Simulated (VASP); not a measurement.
# HW12S24 (a cell with a defect) in VASP: a series of runs

HW12S24 (a cell with a defect) is run at these levels: PBE+D3(BJ); tasks: single point.

Everything below comes from runs of VASP 6.6.1. Logs are shortened: lines on timing, memory, paths and dates and some standing lists are left out, and cuts for length are marked.

## Step 1: The cell of the first run

The cell holds a defect, 37 atoms: a = 10.946 Å, b = 10.946 Å, c = 16.939 Å, α = 90.00°, β = 90.00°, γ = 120.00°.

## Step 2: Single point, PBE+D3(BJ) (with an interstitial atom, then relaxed in part)

Input file INCAR:

```
SYSTEM = HW12S24
PREC     = Accurate       ! precision mode
ENCUT    = 520            ! plane-wave cutoff, eV
EDIFF    = 1E-7           ! SCF threshold, eV
ISMEAR   = 0              ! smearing method
SIGMA    = 0.01           ! smearing width, eV
LREAL    = Auto         
LASPH    = .TRUE.         ! aspherical terms in the spheres
NELM     = 60             ! most SCF steps
ALGO     = Normal         ! electronic algorithm
ISIF     = 2              ! what is computed and relaxed
LWAVE    = .FALSE.        ! write WAVECAR
LCHARG   = .FALSE.        ! write CHGCAR
GGA      = PE             ! functional
IVDW     = 12             ! dispersion correction
NBANDS   = 180            ! bands
NELECT   = 312.0        
LUSENCCL = .FALSE.
```

Input file KPOINTS:

```
regular mesh
0
G
  2 2 2
  0 0 0
```

Input file POSCAR:

```
HW12S24
1.0
    0.0000000000    -10.9455796992      0.0000000000
    9.4791500786      5.4727898496      0.0000000000
    0.0000000000      0.0000000000     16.9394672040
W S H
12 24 1
Direct
    0.6672236312      0.1663938033      0.0001515171
    0.3340758036      1.0000002448      0.0002024050
    0.5006154899      0.3328088806      0.0002584587
    0.1673853455      0.1664824839      0.0001502065
    0.8335605663     -0.0002568420      0.0001223834
    0.6672899104      0.6663488821      0.0002987515
    0.3339564899      0.4997413390      0.0002217320
    0.0003323162      0.3329057755      0.0000283123
    0.5006301781      0.8330005856      0.0001779573
    0.1674829313      0.6667418321      0.0002112093
    0.8337323261      0.4997950757      0.0002169797
    0.0005604720      0.8330895631      0.0002814126
    0.8335821344      0.3330820239      0.9068711544
    0.5007181100      0.1664611413      0.9068309778
    0.6670539367      0.4996436051      0.9069637181
    0.3341929265      0.3331061172      0.9070137698
    0.0004380888      0.1661035314      0.9068710815
    0.8338750038      0.8329848887      0.9070660025
    0.5007294506      0.6663872793      0.9069942655
    0.1673807611      0.4999546001      0.9070141704
    0.6669929938     -0.0002230684      0.9068303832
    0.3342218199      0.8333884674      0.9069422679
    0.0005097171      0.6664745369      0.9069931261
    0.1672917742     -0.0002153027      0.9069832708
    0.8337002638      0.3329609390      0.0933776687
    0.5008021072      0.1663845343      0.0935593470
    0.6670766951      0.4995356576      0.0935280867
    0.3339477014      0.3330263649      0.0934356413
    0.0004965167      0.1663406834      0.0932421126
    0.8338064807      0.8333372143      0.0934253749
    0.5006159175      0.6664549893      0.0934616964
    0.1670938832      0.4996343115      0.0932918878
    0.6670138981     -0.0002844685      0.0934642471
    0.3341957634      0.8333518206      0.0934647869
    0.0005649181      0.6664217490      0.0934680281
    0.1673695498     -0.0001110757      0.0934522959
   -0.0104668840     -0.0093440102      0.5000357978
```

Potentials or basis: VASP PAW PBE potentials, release 64 (W_sv, S, H).

The run is started by

```console
$ cat potpaw_PBE.64/W_sv/POTCAR potpaw_PBE.64/S/POTCAR potpaw_PBE.64/H/POTCAR > POTCAR
$ mpirun -np 1 vasp_std > vasp.out
```

OUTCAR:

```text
SYSTEM = HW12S24
   PREC = Accurate
   ENCUT = 520
   EDIFF = 1E-7
   ISMEAR = 0
   LREAL = Auto
   LASPH = .TRUE.
   NELM = 60
   ISIF = 2
   GGA = PE
   IVDW = 12
   NELECT = 312.0
 IVDW          = 12

 ion  position               nearest neighbor table
   1  0.667  0.166  0.000-  25 2.41  13 2.41  21 2.41  26 2.41  14 2.41  33 2.41   5 3.16   3 3.16
                             8 3.16   2 3.16   9 3.16  11 3.16
   2  0.334  0.000  0.000-  24 2.41  36 2.41  22 2.41  26 2.41  14 2.41  34 2.41   3 3.15   1 3.16
                             4 3.16  10 3.16  12 3.16   9 3.16
   3  0.501  0.333  0.000-  16 2.41  26 2.41  27 2.41  14 2.41  28 2.41  15 2.41   2 3.15   1 3.16
                            11 3.16   4 3.16   6 3.16   7 3.16
   4  0.167  0.166  0.000-  24 2.41  16 2.41  28 2.41  29 2.41  36 2.41  17 2.41   2 3.16   3 3.16
                             7 3.16  12 3.16   8 3.16   5 3.16
   5  0.834  1.000  0.000-  29 2.41  30 2.41  17 2.41  21 2.41  33 2.41  18 2.41   9 3.16   1 3.16
                             8 3.16   6 3.16  12 3.16   4 3.16
   6  0.667  0.666  0.000-  18 2.41  30 2.41  31 2.41  19 2.41  27 2.41  15 2.41  11 3.16  12 3.16
                             9 3.16   7 3.16   5 3.16   3 3.16
   7  0.334  0.500  0.000-  32 2.41  20 2.41  28 2.41  31 2.41  19 2.41  16 2.41   4 3.16   9 3.16
                             6 3.16  10 3.16   3 3.16   8 3.16
   8  0.000  0.333  0.000-  29 2.41  13 2.41  17 2.41  20 2.41  32 2.41  25 2.41   1 3.16   5 3.16
                             4 3.16  11 3.16   7 3.16  10 3.16
   9  0.501  0.833  0.000-  19 2.41  22 2.41  31 2.41  33 2.41  34 2.41  21 2.41   5 3.16  10 3.16
                             7 3.16   6 3.16   1 3.16   2 3.16
  10  0.167  0.667  0.000-  20 2.41  34 2.41  32 2.41  22 2.41  35 2.41  23 2.41   9 3.16   2 3.16
                            12 3.16   7 3.16  11 3.16   8 3.16
  11  0.834  0.500  0.000-  15 2.41  27 2.41  23 2.41  25 2.41  35 2.41  13 2.41   6 3.16   3 3.16
                            12 3.16   1 3.16   8 3.16  10 3.16
[... 24 lines left out ...]
  35  0.001  0.666  0.093-  12 2.41  11 2.41  10 2.41
  36  0.167  1.000  0.093-   2 2.41   4 2.41  12 2.41
  37  0.990  0.991  0.500-

  LATTYP: Found a hexagonal cell.
 ALAT       =    10.9455796992
 C/A-ratio  =     1.5476080454

  Lattice vectors:

 A1 = (   0.0000000000, -10.9455796992,   0.0000000000)
 A2 = (   9.4791500786,   5.4727898496,   0.0000000000)
 A3 = (   0.0000000000,   0.0000000000,  16.9394672040)

Analysis of symmetry for initial positions (statically):
=====================================================================
 Subroutine PRICEL returns:
 Original cell was already a primitive cell.

 Routine SETGRP: Setting up the symmetry group for a
 hexagonal supercell.

 Subroutine GETGRP returns: Found  1 space group operations
 (whereof  1 operations were pure point group operations)
 out of a pool of 24 trial point group operations.

The static configuration has the point symmetry C_1 .

Analysis of symmetry for dynamics (positions and initial velocities):
=====================================================================
 Subroutine PRICEL returns:
 Original cell was already a primitive cell.

 Routine SETGRP: Setting up the symmetry group for a
 hexagonal supercell.

 Subroutine GETGRP returns: Found  1 space group operations
 (whereof  1 operations were pure point group operations)
 out of a pool of 24 trial point group operations.

The dynamic configuration has the point symmetry C_1 .

 Subroutine INISYM returns: Found  1 space group operations
 (whereof  1 operations are pure point group operations),
 and found     1 'primitive' translations

----------------------------------------------------------------------------------------

                                     Primitive cell

  volume of cell :    1757.5509

  direct lattice vectors                    reciprocal lattice vectors
     0.000000000-10.945579699  0.000000000     0.052747345 -0.091361082  0.000000000
     9.479150079  5.472789850  0.000000000     0.105494690  0.000000000 -0.000000000
     0.000000000  0.000000000 16.939467204    -0.000000000  0.000000000  0.059033734

  length of vectors
    10.945579699 10.945579699 16.939467204     0.105494690  0.105494690  0.059033734

  position of ions in fractional coordinates (direct lattice)
     0.667223631  0.166393803  0.000151517
     0.334075804  0.000000245  0.000202405
     0.500615490  0.332808881  0.000258459
     0.167385346  0.166482484  0.000150207
     0.833560566  0.999743158  0.000122383
     0.667289910  0.666348882  0.000298751
[... 29 lines left out ...]
     0.167369550  0.999888924  0.093452296
     0.989533116  0.990655990  0.500035798

  ion indices of the primitive-cell ions
   primitive index   ion index
                 1           1
                 2           2
                 3           3
                 4           4
                 5           5
[... 49 lines left out ...]
 SYSTEM =  HW12S24
   PREC   = accura    normal or accurate (medium, high low for compatibility)
   ISTART =      0    job   : 0-new  1-cont  2-samecut
   ICHARG =      2    charge: 1-file 2-atom 10-const
   ISPIN  =      1    spin polarized calculation?
   LNONCOLLINEAR =      F non collinear calculations
   LSORBIT =      F    spin-orbit coupling
   LASPH  =      T    aspherical Exc in radial PAW
   ENCUT  =  520.0 eV  38.22 Ry    6.18 a.u.  20.35 20.35 31.50*2*pi/ulx,y,z
   NELM   =     60;   NELMIN=  2; NELMDL= -5     # of ELM steps
   EDIFF  = 0.1E-06   stopping-criterion for ELM
   LREAL  =      T    real-space projection
   EDIFFG = 0.1E-05   stopping-criterion for IOM
   NSW    =      0    number of steps for IOM
   IBRION =     -1    ionic relax: 0-MD 1-quasi-New 2-CG
   NFREE  =      0    steps in history (QN), initial steepest desc. (CG)
   ISIF   =      2    stress and relaxation
   ISYM   =      2    0-nonsym 1-usesym 2-fastsym
   POTIM  = 0.5000    time-step for ionic-motion
   TEBEG  =    0.0;   TEEND  =   0.0 temperature during run
   PSTRESS=    0.0 pullay stress
   NELECT =     312.0000    total number of electrons
   NUPDOWN=      -1.0000    fix difference up-down
   EMIN   =  10.00;   EMAX   =-10.00  energy-range for DOS
   EFERMI =   0.00;   METHOD = LEGACY
   ISMEAR =     0;   SIGMA  =   0.01  broadening in eV -4-tet -1-fermi 0-gaus
   EFERMI_NEDOS =   21; number of points for ismear=-14 and -15
   IALGO  =     38    algorithm
   IMIX   =      4    mixing-type and parameters
     AMIX     =   0.40;   BMIX     =  1.00
     AMIX_MAG =   1.60;   BMIX_MAG =  1.00
  volume/ion in A,a.u.               =      47.50       320.56
  Fermi-wavevector in a.u.,A,eV,Ry     =   0.920076  1.738692 11.517875  0.846540
  Thomas-Fermi vector in A             =   2.045341
   LORBIT       =      0    0 simple, 1 ext, 2 COOP (PROOUT), +10 PAW based schemes
   GGA     = PE    functional components
   LHFCALC =     F    Hartree Fock is set to
   AEXX    =    0.0000 exact exchange contribution
   IVDW    =    12    specifies the selected vdW correction
   LEPSILON=     F    determine dielectric tensor
   LRPA    =     F    only Hartree local field effects (RPA)
 non-spin polarized calculation
 Gauss-broadening in eV      SIGMA  =   0.01
  energy-cutoff  :      520.00
  volume of cell :     1757.55
 maximum number of plane-waves:     47409
 NGX is ok and might be reduce to    84

 number of electron     311.9999988 magnetization

 Free energy of the ion-electron system (eV)
  ---------------------------------------------------
  ext. energy  EPLUGINS =         0.00000000
  ---------------------------------------------------
  free energy    TOTEN  =      -282.50745746 eV

  energy without entropy =     -282.50078520  energy(sigma->0) =     -282.50412133

 E-fermi :  -1.8310     XC(G=0):  -4.7207

 val. band max:       -1.8949171343   @ k =   0.0000   0.0000   0.5000
 cond. band min:      -1.8302234753   @ k =   0.0000   0.0000   0.5000
 fundamental gap:      0.0646936590
 Fermi energy:        -1.8309731920

 k-point     1 :       0.0000    0.0000    0.0000
  band No.  band energies     occupation
      1     -75.8582      2.00000
      2     -75.8475      2.00000
      3     -75.8473      2.00000
      4     -75.8468      2.00000
      5     -75.8466      2.00000
      6     -75.8461      2.00000
[... 1357 lines left out ...]
    167       0.7058      0.00000
    168       0.7656      0.00000
 [bands above 168 left out]

------------------------ aborting loop because EDIFF is reached ----------------------------------------

 Edisp (eV)  -11.18509

 E8    (eV) :    -5.0178

  FORCE on cell =-STRESS in cart. coord.  units (eV):
  Direction    XX          YY          ZZ          XY          YZ          ZX
  --------------------------------------------------------------------------------------
  -------------------------------------------------------------------------------------
  Total      -6.10886    -6.08911    -5.80279     0.01496    -0.03280     0.01894
  in kB      -5.56881    -5.55081    -5.28980     0.01364    -0.02990     0.01726
  external pressure =       -5.47 kB  Pullay stress =        0.00 kB

 VOLUME and BASIS-vectors are now :
 -----------------------------------------------------------------------------
  energy-cutoff  :      520.00
  volume of cell :     1757.55
      direct lattice vectors                 reciprocal lattice vectors
     0.000000000-10.945579699  0.000000000     0.052747345 -0.091361082  0.000000000
     9.479150079  5.472789850  0.000000000     0.105494690  0.000000000 -0.000000000
     0.000000000  0.000000000 16.939467204    -0.000000000  0.000000000  0.059033734

 POSITION                                       TOTAL-FORCE (eV/Angst)
 -----------------------------------------------------------------------------------
      1.57727     -6.39251      0.00257         0.004177      0.004304     -0.001426
      0.00000     -3.65665      0.00343        -0.015705      0.001733     -0.000878
      3.15475     -3.65813      0.00438         0.019641      0.015473     -0.007979
      1.57811     -0.92101      0.00254        -0.003010      0.007800     -0.001401
      9.47672     -3.65242      0.00207         0.002398     -0.018806     -0.001821
      6.31642     -3.65709      0.00506         0.006310      0.005469     -0.013224
[... 29 lines left out ...]
      9.47810      3.64023      1.58303        -0.003032      0.006681     -0.001361
      9.39058     -5.40936      8.47034         0.000480      0.001433     -0.000602
 -----------------------------------------------------------------------------------
    total drift:                               -0.020763     -0.053091      0.022374

  FREE ENERGIE OF THE ION-ELECTRON SYSTEM (eV)
  ---------------------------------------------------
  free  energy   TOTEN  =      -293.6925457740 eV

  energy  without entropy=     -293.6858735059  energy(sigma->0) =     -293.68920964
```

Wall time 10 min (1 × NVIDIA H100 80GB with 1 thread of Intel Xeon Platinum 8481C at 2.70GHz (Sapphire Rapids), shared host); peak memory 3 GiB.

Results:

| Quantity | Value |
| --- | --- |
| Free energy | -293.6925 eV |
| Largest force | 0.028 eV/Å |
| Dispersion energy per atom | -0.302 eV |

Forces in eV/Å, atoms in the order of the input:
```
W    0.004  0.004 -0.001
W   -0.016  0.002 -0.001
W    0.020  0.015 -0.008
W   -0.003  0.008 -0.001
W    0.002 -0.019 -0.002
W    0.006  0.005 -0.013
W    0.007  0.008 -0.009
W    0.010 -0.009  0.009
W    0.010  0.015 -0.001
W   -0.019  0.008 -0.006
W   -0.006 -0.011 -0.006
W   -0.002 -0.005 -0.008
S    0.013 -0.023  0.006
S   -0.006  0.009  0.021
S    0.004 -0.006  0.014
S    0.003  0.019 -0.009
S    0.023  0.000  0.002
S    0.005  0.005 -0.009
S   -0.008  0.002 -0.001
S   -0.011  0.006 -0.010
S   -0.012 -0.017  0.009
S   -0.014  0.015  0.006
S    0.002 -0.013  0.011
S   -0.010  0.002  0.002
S    0.016 -0.023 -0.003
S   -0.005  0.013 -0.014
S    0.013 -0.005  0.000
S    0.003  0.003  0.005
S    0.006  0.005  0.012
S   -0.010 -0.019  0.010
S   -0.014  0.000  0.007
S    0.002  0.006  0.009
S    0.001 -0.015 -0.009
S   -0.011  0.011 -0.008
S   -0.001 -0.007 -0.002
S   -0.003  0.007 -0.001
H    0.000  0.001 -0.001
```

Caveat: the cell carries a net charge on a neutralising background, which shifts energy and pressure; the cell differs from its parent crystal (with an interstitial atom, then relaxed in part); the cell is charged against a uniform background, so pressure and absolute levels hang on convention; spin-orbit coupling is left out, which moves the levels of the heavy elements.

## Step 3: Single point, PBE+D3(BJ) (with an interstitial atom, then relaxed in part)

Input file INCAR:

```
ALGO     = Normal         # electronic algorithm
EDIFF    = 1E-7           # SCF threshold, eV
ENCUT    = 520            # plane-wave cutoff, eV
GGA      = PE             # functional
ISIF     = 2              # what is computed and relaxed
ISMEAR   = 0              # smearing method
IVDW     = 12             # dispersion correction
LASPH    = True           # aspherical terms in the spheres
LCHARG   = True           # write CHGCAR
LELF     = True           # ELF
LREAL    = Auto         
LUSENCCL = False        
LVHAR    = True         
LWAVE    = False          # write WAVECAR
NBANDS   = 180            # bands
NELECT   = 314.0        
NELM     = 60             # most SCF steps
PREC     = Accurate       # precision mode
SIGMA    = 0.01           # smearing width, eV
```

Input file KPOINTS:

```
k-points
0
Gamma
  2 2 2
```

Input file POSCAR:

```
HW12S24
1.0
    0.0000000000    -10.9455796992      0.0000000000
    9.4791500786      5.4727898496      0.0000000000
    0.0000000000      0.0000000000     16.9394672040
W S H
12 24 1
Direct
    0.6673253957      0.1662745911      0.0002019998
    0.3337823050      0.9985743546      0.0001855338
    0.5014091411      0.3342624779      0.0001740552
    0.1663321682      0.1665919848      0.0001988831
    0.8348581346      0.0008836041      0.0002065994
    0.6672610941      0.6653500164      0.0001641091
    0.3339359964      0.4995985863      0.0001823598
    0.0006006637      0.3318997439      0.0002290335
    0.4996365771      0.8332421993      0.0001912804
    0.1681191242      0.6674860894      0.0001851217
    0.8329917596      0.4998932431      0.0001842468
    0.0006029309      0.8329245438      0.0001678644
    0.8341620097      0.3332733829      0.9074500933
    0.5003778574      0.1664583235      0.9074740023
    0.6672704110      0.4997699671      0.9068415899
    0.3337988309      0.3329340178      0.9073321798
    0.0006204960      0.1664371896      0.9068501094
    0.8337787283      0.8331945367      0.9073842494
    0.5007072804      0.6666255239      0.9074155705
    0.1670374784      0.4997151637      0.9074177977
    0.6672816830     -0.0004159962      0.9073930873
    0.3338297457      0.8330170846      0.9068429547
    0.0005603628      0.6662587677      0.9073700139
    0.1673445612     -0.0000645010      0.9074030034
    0.8341359400      0.3333069472      0.0929619665
    0.5003562244      0.1664748468      0.0929082948
    0.6672637068      0.4997985438      0.0935204670
    0.3338618604      0.3329508160      0.0930205725
    0.0005955918      0.1663690197      0.0936127202
    0.8338020116      0.8330951700      0.0929598554
    0.5007362642      0.6666101471      0.0929489925
    0.1671134635      0.4997961043      0.0929766256
    0.6672798643     -0.0003936423      0.0930066823
    0.3338377759      0.8330276233      0.0935274622
    0.0005476294      0.6662696961      0.0929938729
    0.1673245911     -0.0000861047      0.0929586879
   -0.0104306706     -0.0094959088      0.5000605463
```

Potentials or basis: VASP PAW PBE potentials, release 64 (W_sv, S, H).

The run is started by

```console
$ cat potpaw_PBE.64/W_sv/POTCAR potpaw_PBE.64/S/POTCAR potpaw_PBE.64/H/POTCAR > POTCAR
$ mpirun -np 1 vasp_std > vasp.out
```

It took 11 min on 1 × NVIDIA H100 80GB with 1 thread of Intel Xeon Platinum 8481C at 2.70GHz (Sapphire Rapids), shared host; peak memory 3 GiB.

Results (log left out):

```
Free energy                : -294.9423 eV
Largest force              : 0.021 eV/Å
Dispersion energy per atom : -0.303 eV
```

Forces in eV/Å, atoms in the order of the input:
```
W    0.009  0.015 -0.002
W    0.008  0.002 -0.001
W   -0.003 -0.014  0.001
W   -0.008  0.008 -0.001
W   -0.006 -0.015 -0.001
W    0.004  0.010  0.002
W    0.009  0.009  0.000
W    0.012  0.006 -0.002
W   -0.009  0.001 -0.001
W   -0.007 -0.010  0.000
W   -0.005  0.001  0.000
W    0.015  0.015  0.000
S   -0.003  0.006 -0.006
S    0.000 -0.003 -0.006
S   -0.003  0.000 -0.010
S    0.000 -0.007 -0.005
S   -0.008 -0.001 -0.008
S   -0.002 -0.002  0.004
S    0.001 -0.002 -0.004
S    0.004  0.000  0.002
S    0.003  0.007 -0.011
S    0.003 -0.006 -0.008
S   -0.003  0.001 -0.011
S    0.003 -0.001 -0.003
S   -0.003  0.003  0.007
S   -0.001 -0.005  0.004
S   -0.005  0.000  0.008
S    0.000 -0.004  0.011
S   -0.002 -0.003  0.002
S    0.002  0.004  0.000
S    0.002 -0.004  0.004
S   -0.001 -0.001  0.001
S   -0.003  0.004  0.013
S    0.002 -0.004  0.011
S   -0.003 -0.003  0.010
S    0.000 -0.005  0.005
H    0.000  0.001  0.000
```

Levels at points of the mesh, in eV from the Fermi level:
```
           k point  band 155  band 156  band 157  band 158  band 159  band 160
(0.00, 0.00, 0.00)     -1.90     -1.90     -0.01      0.00      0.00      0.08
(0.50, 0.00, 0.00)     -2.24     -2.24      0.00      0.32      0.40      0.51
(0.00, 0.50, 0.00)     -2.24     -2.24      0.00      0.33      0.39      0.51
(0.50, 0.50, 0.00)     -2.24     -2.24      0.00      0.32      0.39      0.51
(0.00, 0.00, 0.50)     -1.90     -1.90      0.00      0.00      0.00      0.08
(0.50, 0.00, 0.50)     -2.24     -2.24      0.00      0.32      0.40      0.51
(0.00, 0.50, 0.50)     -2.24     -2.24      0.00      0.33      0.39      0.51
(0.50, 0.50, 0.50)     -2.24     -2.24      0.00      0.32      0.39      0.51
```

Caveat: the cell carries a net charge on a neutralising background, which shifts energy and pressure; the cell differs from its parent crystal (with an interstitial atom, then relaxed in part); the cell is charged against a uniform background, so pressure and absolute levels hang on convention; spin-orbit coupling is left out, which moves the levels of the heavy elements.
